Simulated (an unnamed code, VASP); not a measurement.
One calculation of ZnSeCl, two programs

```
Zn Se Cl
1.0
     4.06540    0.00000    0.00000
    -2.03270    3.52074    0.00000
     0.00000    0.00000   17.65625
Zn Se Cl
1 1 1
Direct
  0.33333 0.66667 0.24106
  0.66667 0.33333 0.22655
  0.33333 0.66667 0.43363
```

Alike in both runs: task single point; functional PBE; dispersion D3(BJ); k mesh 9 × 9 × 1; occupations gaussian, width 0.05 eV; collinear spin.

|  | VASP | unnamed code |
| --- | --- | --- |
| version | VASP 6.6.1 | unnamed code |
| potentials or method | VASP PAW PBE potentials, release 64 (Zn, Se, Cl) | scalar-relativistic, plane waves, PAW |
| plane-wave cutoff (eV) | 400 | 420 |
| valence electrons in the cell | 25 | 35 |

```csv
,VASP,unnamed code,unnamed code less VASP
gap on the k mesh at the Fermi level (eV),none,none,-
rms of the force components (eV/Å),0.218,0.216,-0.0012
net moment per atom (μB),0.33,0.33,0.000
size of the moment on the site where the two differ most (μB),0.61,0.78,+0.171
```

Site moments also hang on the region over which each program counts them. Atom by atom the forces differ by 0.004 eV/Å (rms over components). A gap of «none» marks a metal or a gap that the smearing closes. VASP's potentials hold 25 valence electrons a cell and the unnamed code's 35, so a difference there can come from the potentials and not from the codes.

How long it took:

|  | VASP | unnamed code |
| --- | --- | --- |
| wall time | not given | 31 s |
| run on | 1 core | 1 thread |
| processor | AMD EPYC 7R43 (Zen 3) | Intel Xeon Platinum 8259CL (Skylake/Cascade Lake) |
| launch command | `mpirun -np 1 vasp_std > vasp.out` | `dft run input.yaml --threads 1 --pin off --max-ram 3072MiB --backend cpu --events-out ev --progress --plain --runs-dir out` |

Each time is that of a single run on a host shared with other jobs, which can slow it. A run may also have computed things that aren't shown. The unnamed code was a development build. These times show the scale of the cost.
